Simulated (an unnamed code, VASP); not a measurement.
# C: VASP beside the unnamed code

```
C
1.0
     1.53533   -1.87623    0.00000
     1.53533    1.87623    0.00000
     0.00000    0.00000    4.63500
C
6
Direct
  0.20790 0.79210 0.66773
  0.79210 0.20790 0.66773
  0.79210 0.20790 0.33227
  0.20790 0.79210 0.33227
  0.29220 0.70780 0.00000
  0.70780 0.29220 0.00000
```

Alike in both runs: task relaxation of cell and atoms; functional PBE; k mesh 8 × 8 × 4; occupations gaussian, width 0.1 eV; no spin polarisation.

|  | VASP | unnamed code |
| --- | --- | --- |
| version | VASP 6.6.1 | unnamed code |
| potentials or method | VASP PAW PBE potentials, release 64 (C), cutoff 600 eV | scalar-relativistic, plane waves, PAW |
| valence electrons in the cell | 24 | 24 |

|  | VASP | unnamed code | unnamed code less VASP |
| --- | --- | --- | --- |
| relaxed volume (Å³/atom) | 6.84 | 10.77 | +3.930 |
| relaxed cell length with the largest relative difference (Å) | 7.838 | 12.266 | +4.4283 |

One of these differences is far larger than is usual between the two programs; its cause wasn't traced.

Noted on VASP's run: the volume moved by over 15 %.

Cost of the runs:

- unnamed code: 154 s of wall time on 1 thread of an Arm Neoverse V1, started by `dft run input.yaml --threads 1 --pin off --max-ram 2560MiB --backend cpu --events-out ev --progress --plain --runs-dir out`.

Each run was timed once on a host shared with other jobs, which can slow it. The unnamed code's time covers its whole relaxation, of 51 steps. The unnamed code was a development build. These times show the scale of the cost.
